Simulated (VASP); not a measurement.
Ti:

```
Ti
1.0
    -1.64045    1.64045    1.64045
     1.64045   -1.64045    1.64045
     1.64045    1.64045   -1.64045
Ti
1
Direct
  0.00000 0.00000 0.00000
```

This isn't the form of Ti at room conditions, which is hcp.

- Program: VASP 6.6.1
- Task: relaxation of cell and atoms
- Functional: r2SCAN
- Potentials or basis: VASP PAW PBE potentials, release 64 (Ti_sv)
- Cutoff: 600 eV
- k mesh: 13 × 13 × 13
- Occupations: fermi-dirac, width 0.05 eV
- Spin: collinear spin
- Starting moments: [1.0] μB

At the start: pressure -2.4 GPa; volume 17.66 Å³/atom.

Question: How do energy, volume and symmetry change on relaxing?

Answer: Over 3 steps the energy falls by 2.9 meV/atom and the volume is 17.28 Å³/atom (-2.2 %); space group Im-3m (No. 229, to 0.1 Å) before and after; moment 0.00 μB per cell.

The path:
```csv
step,energy change (eV),largest force (eV/Å),pressure (GPa),volume (Å³)
1,0.0000,0.0000,-2.39,17.66
2,-0.0013,0.0000,1.87,16.99
3,-0.0029,0.0000,-0.02,17.28
```

Final structure:
```yaml
crystal:
  lattice:
    - [-1.62851, 1.62851, 1.62851]
    - [1.62851, -1.62851, 1.62851]
    - [1.62851, 1.62851, -1.62851]
  atoms:
    - { symbol: Ti, position: [0.00000, 0.00000, 0.00000] }
```

Caveat: the PAW data sets were made with another functional, which shifts forces and pressure a little.

The r2SCAN cell relaxation behind this took 5.6 min (wall time) on one MPI rank of Intel Xeon 8481C. Launch command: `mpirun -np 1 vasp_std > vasp.out`. The host was shared with other jobs.
